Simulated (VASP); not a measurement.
Wanted: the native input for a VASP 6.6.1 run.

```yaml
Task: relaxation of cell and atoms
Functional: PBE
Potentials_or_basis: VASP PAW PBE potentials, release 64 (Ga_d, N)
Cutoff: 600 eV
k_mesh: 12 × 12 × 6
Occupations: gaussian, width 0.02 eV
Spin: no spin polarisation
Target_pressure: 60 GPa
Dipole_correction: no
Further_INCAR_settings: ALGO = Normal; EDIFF = 1e-07; IBRION = 2; EDIFFG = -0.008; NSW = 70; ISIF = 3
```

The structure of GaN lies in POSCAR:

```
GaN
1.0
    2.9996183370      0.0000000000      0.0000000000
   -1.4998091685      2.5977456815      0.0000000000
    0.0000000000      0.0000000000      4.8890606059
Ga N
2 2
Direct
    0.6666666667      0.3333333333      0.4993425766
    0.3333333333      0.6666666667      0.9993425766
    0.6666666667      0.3333333333      0.8756574234
    0.3333333333      0.6666666667      0.3756574234
```

These files were run (other wordings do the same):

INCAR

```
  PREC = Accurate
  ENCUT = 600
  EDIFF = 1E-7
  ISMEAR = 0
  SIGMA = 0.02
  LREAL = False
  LASPH = True
  NELM = 80
  ALGO = Normal
  ISIF = 3
  LWAVE = False
  LCHARG = False
  GGA = PE
  IBRION = 2
  NSW = 70
  EDIFFG = -0.008
  PSTRESS = 600.0
```

KPOINTS

```
regular mesh
0
Gamma
  12 12 6
```

Potentials or basis: VASP PAW PBE potentials, release 64 (Ga_d, N).

Run with:

```bash
$ cat potpaw_PBE.64/Ga_d/POTCAR potpaw_PBE.64/N/POTCAR > POTCAR
$ mpirun -np 1 vasp_std > vasp.out
```

Results of the run:

```
Relaxed volume                                             : 9.45 Å³/atom
Relaxed cell                                               : a = 2.990 Å, b = 2.990 Å, c = 4.883 Å, α = 90.00°, β = 90.00°, γ = 120.00°
Space group after relaxing (to 0.1 Å)                      : P6_3mc (No. 186)
Energy change on relaxing (the run minimises the enthalpy) : +26.9 meV/atom
Ionic steps                                                : 7
Pressure after relaxing                                    : 60.0 GPa
Band gap on the k mesh                                     : 3.16 eV
```

Caveat: the cell is relaxed towards a set pressure, so the run minimises the enthalpy, not the energy.

It took 4.2 min on 1 thread of Intel(R) Xeon(R) Platinum 8259CL CPU @ 2.50GHz (Skylake/Cascade Lake), on a shared host, peak memory 0.21 GiB.
